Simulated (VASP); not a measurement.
# Cu64O (a cell with a defect) in VASP: a series of runs, part 2 of 2

VASP 6.6.1.

## Step 3: Single point, PBE

INCAR

```
SYSTEM = Cu64O
ALGO = Normal
EDIFF = 1E-6
ENCUT = 520
GGA = PE
ISIF = 2
ISMEAR = 1
LASPH = .TRUE.
LCHARG = .FALSE.
LREAL = Auto
LUSENCCL = .FALSE.
LWAVE = .FALSE.
NBANDS = 393
NELM = 100
PREC = Accurate
SIGMA = 0.1
```

KPOINTS

```
k-points
0
G
  2 2 2
  0 0 0
```

POSCAR

```
Cu64O
1.0
    0.0000000000      7.2607001300      7.2607001300
    7.2607001300      0.0000000000      7.2607001300
    7.2607001300      7.2607001300      0.0000000000
Cu O
64 1
Direct
    0.0000797823     -0.0024219766      0.0000157628
    0.0000905294     -0.0024065465      0.2527170815
   -0.0003844331      0.0002044126      0.5004508960
   -0.0003389326      0.0002019992      0.7500455385
   -0.0124282479      0.2377482194      0.0125432716
   -0.0011851795      0.2490231750      0.2532753466
   -0.0003562595      0.2498188200      0.5004689571
   -0.0011216900      0.2489729700      0.7492886932
   -0.0124938942      0.5123016261      0.0126356055
    0.0001101776      0.4997240652      0.2527677837
    0.0001050647      0.4997603957      0.4978256615
   -0.0125467545      0.5123079008      0.7380430014
    0.0000695828      0.7524825676      0.0000334207
   -0.0017394458      0.7505602067      0.2507690396
    0.0001171619      0.7524350742      0.4977847565
   -0.0011359030      0.7529949850      0.7492735481
    0.2508378888     -0.0029613825      0.0012390244
    0.2495612651     -0.0024727833      0.2527187806
    0.2513513438     -0.0005287794      0.4997759634
    0.2495735227     -0.0024425497      0.7505577824
    0.2620820725      0.2376841786      0.0125942026
    0.2495587868      0.2503071431      0.2527138428
    0.2495444204      0.2502794893      0.4978347571
    0.2620937632      0.2377199166      0.7380594650
    0.2508301352      0.5009934775      0.0012668667
    0.2500116194      0.5002372852      0.2500718048
    0.2508131086      0.5009857726      0.4973120955
    0.2621701881      0.5122807050      0.7379797881
    0.2500519629      0.7497980727      0.0004550736
    0.2499995567      0.7498262223      0.2500732187
    0.2495561116      0.7524408295      0.4978160978
    0.2495331319      0.7524549578      0.7505756877
    0.5023190153     -0.0024313341     -0.0000049977
    0.4992529548      0.0005106112      0.2498153872
    0.4992972457      0.0005291033      0.5008055031
    0.5022946205     -0.0024691815      0.7505666838
    0.5023049706      0.2502367663     -0.0000095103
    0.5003413812      0.2484363681      0.2508094548
    0.5022540334      0.2502684374      0.4978614349
    0.5028288047      0.2489887380      0.7492747759
    0.4996400160      0.5001716788      0.0004904756
    0.4996101373      0.5001692802      0.2501020077
    0.5022848593      0.4997269071      0.4978243684
    0.5023078563      0.4996979174      0.7505687652
    0.4996133774      0.7498068456      0.0004939643
    0.5003463952      0.7504908393      0.2507889757
    0.4992868421      0.7494792940      0.5008167892
    0.5003422881      0.7504905759      0.7487581717
    0.7493307437     -0.0005165428      0.0018417959
    0.7503204653      0.0004743320      0.2497992886
    0.7493089573     -0.0004939791      0.4997429262
    0.7500553822      0.0001897406      0.7500882783
    0.7473669119      0.2503117286      0.0000195251
    0.7473607310      0.2502691921      0.2527444191
    0.7500205907      0.2498066983      0.5005015508
    0.7500566688      0.2497830096      0.7501045495
    0.7468215257      0.5010106584      0.0012955038
    0.7473488621      0.4997403760      0.2527555848
    0.7493149368      0.5015239733      0.4997662701
    0.7473940446      0.4997083098      0.7505475761
    0.7473528280      0.7524481442      0.0000110993
    0.7503121179      0.7495054548      0.2497893206
    0.7502775420      0.7494632091      0.5008619549
    0.7474005702      0.7525099980      0.7505203086
    0.1248159497      0.3751530757      0.8752239915
```

Potentials or basis: VASP PAW PBE potentials, release 64 (Cu, O).

Launch:

```console
cat potpaw_PBE.64/Cu/POTCAR potpaw_PBE.64/O/POTCAR > POTCAR
mpirun -np 1 vasp_std > vasp.out
```

It took 12 min on 1 × NVIDIA H100 80GB with 1 thread of AMD EPYC 7R13 (Zen 3), shared host; peak memory 2.8 GiB.

Results (log left out):

| Property | Result |
| --- | --- |
| Free energy | -241.6914 eV |
| Pressure | 3.3 GPa |
| Largest force | 0.008 eV/Å |
| Band gap on the k mesh | zero (bands 355 and 356 overlap by 0.21 eV) |

Forces in eV/Å, atoms in the order of the input:
```
Cu  -0.001  0.000  0.002
Cu  -0.001  0.000  0.001
Cu   0.001  0.001  0.000
Cu   0.001  0.000 -0.001
Cu   0.000  0.000 -0.005
Cu   0.000  0.001  0.000
Cu   0.000  0.000 -0.001
Cu   0.001 -0.001  0.000
Cu   0.005 -0.001  0.001
Cu  -0.001 -0.002  0.000
Cu  -0.001  0.002 -0.001
Cu  -0.002 -0.005  0.002
Cu  -0.003  0.000  0.000
Cu   0.001  0.001 -0.001
Cu   0.003  0.002  0.000
Cu   0.000 -0.001 -0.001
Cu   0.001  0.001 -0.002
Cu   0.001 -0.001  0.000
Cu   0.000  0.000  0.001
Cu   0.001 -0.001 -0.001
Cu   0.000  0.005  0.002
Cu   0.000 -0.001 -0.001
Cu   0.002  0.001  0.000
Cu  -0.008 -0.001  0.000
Cu   0.001  0.001  0.000
Cu  -0.001  0.001  0.000
Cu   0.000  0.000  0.000
Cu   0.000 -0.001  0.008
Cu   0.001  0.000 -0.001
Cu  -0.001  0.000  0.000
Cu   0.001  0.000 -0.001
Cu   0.000  0.000 -0.001
Cu   0.000 -0.002 -0.002
Cu  -0.002 -0.001  0.002
Cu   0.001  0.000 -0.001
Cu   0.002 -0.001  0.000
Cu   0.002 -0.002  0.000
Cu   0.000  0.000  0.000
Cu   0.001  0.000  0.001
Cu   0.001  0.001  0.000
Cu   0.001 -0.001  0.000
Cu   0.001  0.000  0.001
Cu   0.000  0.000 -0.002
Cu   0.000  0.000 -0.001
Cu  -0.001  0.000  0.000
Cu   0.002  0.000  0.001
Cu   0.000  0.000 -0.001
Cu   0.000  0.000  0.001
Cu   0.001  0.000 -0.001
Cu   0.001 -0.001  0.002
Cu   0.000  0.000 -0.001
Cu   0.000 -0.001  0.001
Cu  -0.001  0.001  0.001
Cu   0.000  0.000  0.003
Cu  -0.001  0.000  0.000
Cu  -0.001 -0.001  0.000
Cu   0.000  0.000  0.000
Cu  -0.003  0.000  0.000
Cu   0.002  0.000  0.001
Cu   0.001  0.001 -0.001
Cu  -0.001  0.001  0.002
Cu  -0.002  0.000 -0.001
Cu  -0.001  0.001  0.003
Cu   0.000  0.001 -0.003
O   -0.004  0.002 -0.004
```

Levels at points of the mesh, in eV from the Fermi level:
```
           k point  band 352  band 353  band 354  band 355  band 356  band 357  band 358  band 359
(0.00, 0.00, 0.00)     -0.06     -0.05     -0.05      0.24      0.92      0.92      0.92      0.92
(0.50, 0.00, 0.00)     -0.11     -0.10     -0.10     -0.03      0.03      0.10      0.10      0.19
(0.00, 0.50, 0.00)     -0.11     -0.10     -0.10     -0.03      0.03      0.10      0.10      0.19
(0.00, 0.00, 0.50)     -0.11     -0.10     -0.10     -0.03      0.03      0.10      0.10      0.19
(0.50, 0.50, 0.50)     -0.11     -0.10     -0.10     -0.03      0.03      0.10      0.10      0.19
(0.50, 0.50, 0.00)     -0.36     -0.25     -0.25     -0.23      0.04      0.22      0.24      0.25
(0.00, 0.50, 0.50)     -0.36     -0.25     -0.25     -0.23      0.04      0.22      0.24      0.25
(0.50, 0.00, 0.50)     -0.36     -0.25     -0.25     -0.24      0.04      0.22      0.24      0.25
```

Caveat: the k points lie up to 0.37 Å⁻¹ apart.

## Step 4: Single point, PBE

INCAR

```
SYSTEM = Cu64O
ALGO     = Normal         ! electronic algorithm
EDIFF    = 1E-6           ! SCF threshold, eV
ENCUT    = 520            ! plane-wave cutoff, eV
GGA      = PE             ! functional
ISIF     = 2              ! what is computed and relaxed
ISMEAR   = 1              ! smearing method
LASPH    = .True.         ! aspherical terms in the spheres
LCHARG   = .False.        ! write CHGCAR
LREAL    = Auto         
LUSENCCL = .False.      
LWAVE    = .False.        ! write WAVECAR
NBANDS   = 393            ! bands
NELM     = 60             ! most SCF steps
PREC     = Accurate       ! precision mode
SIGMA    = 0.1            ! smearing width, eV
```

KPOINTS

```
k-points
0
Gamma
  2 2 2
  0 0 0
```

POSCAR

```
Cu64O
1.0
    0.0000000000      7.2607001300      7.2607001300
    7.2607001300      0.0000000000      7.2607001300
    7.2607001300      7.2607001300      0.0000000000
Cu O
64 1
Direct
    0.0006395389      0.0005467104     -0.0003051359
   -0.0003992728     -0.0005087664      0.2496661434
    0.0003637390      0.0002116876      0.4999959969
   -0.0003832964     -0.0005020177      0.7517919625
   -0.0023029460      0.2503197994      0.0026564931
    0.0003722093      0.2497978800      0.2504166909
    0.0003377773      0.2497989819      0.4999912453
   -0.0023435756      0.2503228294      0.7499199667
   -0.0023643725      0.4997361047      0.0026750864
   -0.0003963805      0.5016193941      0.2496498915
   -0.0023346922      0.4997156521      0.5004782507
   -0.0027945652      0.5009860530      0.7511666096
    0.0006705276      0.7494985886     -0.0003465919
    0.0006533805      0.7495022384      0.2507204495
   -0.0023218835      0.7524874189      0.5004854126
   -0.0023227099      0.7524757120      0.7499026819
    0.2504171729     -0.0024515542      0.0026633795
    0.2499163948      0.0002199512      0.2504098734
    0.2499254848      0.0002284904      0.4999633555
    0.2504144184     -0.0024591292      0.7499081222
    0.2491660539      0.2490309430      0.0031349594
    0.2499333353      0.2497938171      0.2504017474
    0.2491480116      0.2490200625      0.4992159069
    0.2378946891      0.2376911275      0.7624402469
    0.2504113195      0.4997469163      0.0026725384
    0.2504220623      0.4997228139      0.2477208076
    0.2378154268      0.5122684360      0.4879099035
    0.2378049595      0.5122716038      0.7625678517
    0.2485465544      0.7505591613      0.0007137053
    0.2504285355      0.7524692388      0.2477184662
    0.2491608203      0.7529221566      0.4992181105
    0.2504370057      0.7524847332      0.7498779598
    0.4998433257     -0.0024633299      0.0026666161
    0.5017368759     -0.0004926522      0.2496402506
    0.4998427059     -0.0024638120      0.5004892001
    0.5011322510     -0.0029280923      0.7511640616
    0.4998478707      0.2503402520      0.0026529811
    0.4998391250      0.2503277876      0.2477201878
    0.5124302661      0.2377169514      0.4878882803
    0.5124269607      0.2376591057      0.7625393421
    0.5003361845      0.5002461106     -0.0000238269
    0.5011087684      0.5010191076      0.2472435809
    0.5125091842      0.5123268326      0.4878399378
    0.5011105589      0.5010009276      0.7511590346
    0.5003670355      0.7498059282     -0.0000314019
    0.4998283134      0.7525142758      0.2477119930
    0.4998337536      0.7525012605      0.5004864455
    0.5003508525      0.7498073743      0.7504059392
    0.7496118697      0.0005558693     -0.0003288939
    0.7495901776      0.0005608963      0.2507165242
    0.7526046941     -0.0024580274      0.5004988410
    0.7526378865     -0.0024567879      0.7498987567
    0.7506802240      0.2484377495      0.0007342267
    0.7526183980      0.2503095387      0.2477279695
    0.7530841244      0.2490160684      0.4992223801
    0.7525949154      0.2503138771      0.7499112899
    0.7499267843      0.5002416344     -0.0000291294
    0.7526133020      0.4997138616      0.2477147476
    0.7526265928      0.4997228828      0.5004989787
    0.7499010292      0.5002365385      0.7504168197
    0.7506739574      0.7505750689      0.0007198342
    0.7495859769      0.7494691838      0.2507464800
    0.7506904847      0.7505608829      0.4985824280
    0.7499305029      0.7497880924      0.7504093824
    0.3751848239      0.3751012232      0.6251484593
```

Potentials or basis: VASP PAW PBE potentials, release 64 (Cu, O).

Launch:

```console
cat potpaw_PBE.64/Cu/POTCAR potpaw_PBE.64/O/POTCAR > POTCAR
mpirun -np 1 vasp_std > vasp.out
```

OUTCAR:

```text
SYSTEM = Cu64O
   EDIFF = 1E-6
   ENCUT = 520
   GGA = PE
   ISIF = 2
   ISMEAR = 1
   LASPH = .True.
   LREAL = Auto
   NELM = 60
   PREC = Accurate

 ion  position               nearest neighbor table
   1  0.001  0.001  1.000-   2 2.56  53 2.56   4 2.56  29 2.56  17 2.56   8 2.56  20 2.56   5 2.56
                            49 2.58  14 2.58  50 2.58  13 2.58
   2  1.000  0.999  0.250-  54 2.56  17 2.56  15 2.56   1 2.56  51 2.56   5 2.56  30 2.56  14 2.56
                            50 2.56  18 2.58   6 2.58   3 2.58
   3  0.000  0.000  0.500-  55 2.55  31 2.55  52 2.55  16 2.56  15 2.56  51 2.56  19 2.56  18 2.56
                             7 2.56   6 2.56   4 2.58   2 2.58
   4  1.000  0.999  0.752-  20 2.56  52 2.56   8 2.56  32 2.56  56 2.56  13 2.56   1 2.56  49 2.56
                            16 2.56   7 2.58   3 2.58  19 2.58
   5  0.998  0.250  0.003-  24 2.47  54 2.52   6 2.56  57 2.56  53 2.56   2 2.56   9 2.56   1 2.56
                            21 2.58  12 2.58  17 2.60   8 2.60
   6  0.000  0.250  0.250-  21 2.55  55 2.55   5 2.56  58 2.56   9 2.56  54 2.56  22 2.56   7 2.56
                            18 2.56   3 2.56  10 2.58   2 2.58
   7  0.000  0.250  0.500-  55 2.55  23 2.55  59 2.56  11 2.56  56 2.56   8 2.56   6 2.56   3 2.56
                            19 2.56  22 2.56   4 2.58  10 2.58
[... 3373 lines left out ...]
    366       9.5804      0.00000
    367       9.6259      0.00000
 [bands above 367 left out]

------------------------ aborting loop because EDIFF is reached ----------------------------------------

  FORCE on cell =-STRESS in cart. coord.  units (eV):
  Direction    XX          YY          ZZ          XY          YZ          ZX
  --------------------------------------------------------------------------------------
  -------------------------------------------------------------------------------------
  Total       15.7266431     15.7266748     15.7261299      0.0028094      0.0014962      0.0003119
  in kB       32.9140341     32.9141006     32.9129601      0.0058798      0.0031313      0.0006528
  external PRESSURE =      32.9136983 kB  Pullay stress =       0.0000000 kB

 VOLUME and BASIS-vectors are now :
 -----------------------------------------------------------------------------
  energy-cutoff  :      520.00
  volume of cell :      765.54
      direct lattice vectors                 reciprocal lattice vectors
     0.000000000  7.260700130  7.260700130    -0.068863882  0.068863882  0.068863882
     7.260700130  0.000000000  7.260700130     0.068863882 -0.068863882  0.068863882
     7.260700130  7.260700130  0.000000000     0.068863882  0.068863882 -0.068863882

 POSITION                                       TOTAL-FORCE (eV/Angst)
 -----------------------------------------------------------------------------------
      7.26245      7.26313      0.00861        -0.000513     -0.000021      0.001683
      9.06976      9.07055     14.51481         0.001299      0.001494      0.001012
      3.63186      3.63296      0.00418        -0.000207     -0.000587     -0.000512
     12.71559     12.71645     14.51497        -0.001041     -0.000994      0.000307
      1.83678      7.26327      9.06148        -0.002084     -0.000106      0.001344
      3.63191      1.82090      1.81641        -0.000063     -0.001535     -0.000696
[... 57 lines left out ...]
     10.89248     10.89352     10.88901         0.000261     -0.000161      0.001579
      7.26251      7.26312      5.44760        -0.003117     -0.002057     -0.005795
 -----------------------------------------------------------------------------------
    total drift:                               -0.001102     -0.001317     -0.001520

  FREE ENERGIE OF THE ION-ELECTRON SYSTEM (eV)
  ---------------------------------------------------
  free  energy   TOTEN  =      -241.6914085775 eV

  energy  without entropy=     -241.7237842190  energy(sigma->0) =     -241.70220046
```

OSZICAR:

```text
N       E                     dE             d eps       ncg     rms          rms(c)
DAV:   1     0.872761334069E+04    0.87276E+04   -0.28157E+05  6288   0.324E+03
DAV:   2     0.153405821361E+04   -0.71936E+04   -0.70578E+04  6288   0.785E+02
DAV:   3    -0.112272145849E+03   -0.16463E+04   -0.15841E+04  6416   0.342E+02
DAV:   4    -0.287664821027E+03   -0.17539E+03   -0.16052E+03  7807   0.136E+02
[... 14 lines left out ...]
DAV:  19    -0.241691418647E+03    0.22407E-04   -0.37993E-05  8168   0.593E-02    0.185E-02
DAV:  20    -0.241691414618E+03    0.40294E-05   -0.19934E-05  8432   0.287E-02    0.103E-02
DAV:  21    -0.241691410803E+03    0.38144E-05   -0.54210E-06  5464   0.187E-02    0.445E-03
DAV:  22    -0.241691409069E+03    0.17345E-05   -0.44319E-06  5624   0.988E-03    0.267E-03
DAV:  23    -0.241691408578E+03    0.49112E-06   -0.65083E-07  3424   0.640E-03
   1 F= -.24169141E+03 E0= -.24170220E+03  d E =0.323756E-01
```

It took 13 min on 1 × NVIDIA H100 80GB with 1 thread of AMD EPYC 7R13 (Zen 3), shared host; peak memory 2.8 GiB.

What came out:

```yaml
Free_energy: -241.6914 eV
Pressure: 3.3 GPa
Largest_force: 0.007 eV/Å
Band_gap_on_the_k_mesh: zero (bands 355 and 356 overlap by 0.21 eV)
```

Forces in eV/Å, atoms in the order of the input:
```
Cu  -0.001  0.000  0.002
Cu   0.001  0.001  0.001
Cu   0.000 -0.001 -0.001
Cu  -0.001 -0.001  0.000
Cu  -0.002  0.000  0.001
Cu   0.000 -0.002 -0.001
Cu   0.001  0.000  0.000
Cu  -0.001  0.002  0.002
Cu  -0.002  0.001  0.002
Cu   0.000  0.001 -0.001
Cu   0.001  0.002  0.002
Cu   0.001 -0.001 -0.001
Cu   0.000  0.000  0.000
Cu  -0.001  0.001  0.000
Cu  -0.002  0.002  0.000
Cu  -0.002  0.001  0.000
Cu   0.000 -0.001  0.002
Cu  -0.001  0.000  0.000
Cu   0.000  0.001  0.000
Cu   0.001  0.000  0.002
Cu   0.001  0.001 -0.002
Cu   0.000  0.000  0.001
Cu  -0.001 -0.001 -0.001
Cu   0.002  0.000 -0.003
Cu  -0.003 -0.001  0.000
Cu   0.002  0.002  0.000
Cu   0.000 -0.004  0.001
Cu   0.004 -0.001  0.001
Cu  -0.001  0.001  0.001
Cu   0.001  0.002 -0.001
Cu   0.001 -0.001  0.002
Cu  -0.001  0.001 -0.002
Cu   0.000 -0.001  0.002
Cu   0.001 -0.001 -0.001
Cu   0.002  0.000  0.002
Cu  -0.001  0.001 -0.002
Cu  -0.002 -0.002 -0.001
Cu   0.002  0.002  0.000
Cu  -0.003  0.000  0.000
Cu   0.000  0.003  0.002
Cu   0.000  0.000  0.000
Cu  -0.002 -0.001  0.001
Cu   0.001 -0.001  0.004
Cu   0.002  0.002  0.001
Cu   0.001 -0.001 -0.001
Cu  -0.001  0.002 -0.002
Cu  -0.002  0.001 -0.001
Cu   0.000 -0.001  0.000
Cu   0.000 -0.001  0.000
Cu   0.001  0.001  0.000
Cu   0.001 -0.002  0.001
Cu   0.002 -0.002 -0.001
Cu   0.001 -0.002  0.001
Cu   0.002  0.000 -0.002
Cu  -0.001  0.001  0.002
Cu   0.000 -0.002 -0.001
Cu   0.000  0.001 -0.001
Cu   0.002  0.000 -0.001
Cu   0.000 -0.002 -0.002
Cu  -0.001  0.000  0.001
Cu  -0.001 -0.001 -0.002
Cu   0.000  0.000  0.001
Cu   0.001  0.001 -0.002
Cu   0.000  0.000  0.002
O   -0.003 -0.002 -0.006
```

Caveat: the k points lie up to 0.37 Å⁻¹ apart. With open d or f shells a metallic result of PBE can be an artefact of self-interaction; +U or a hybrid may open a gap.
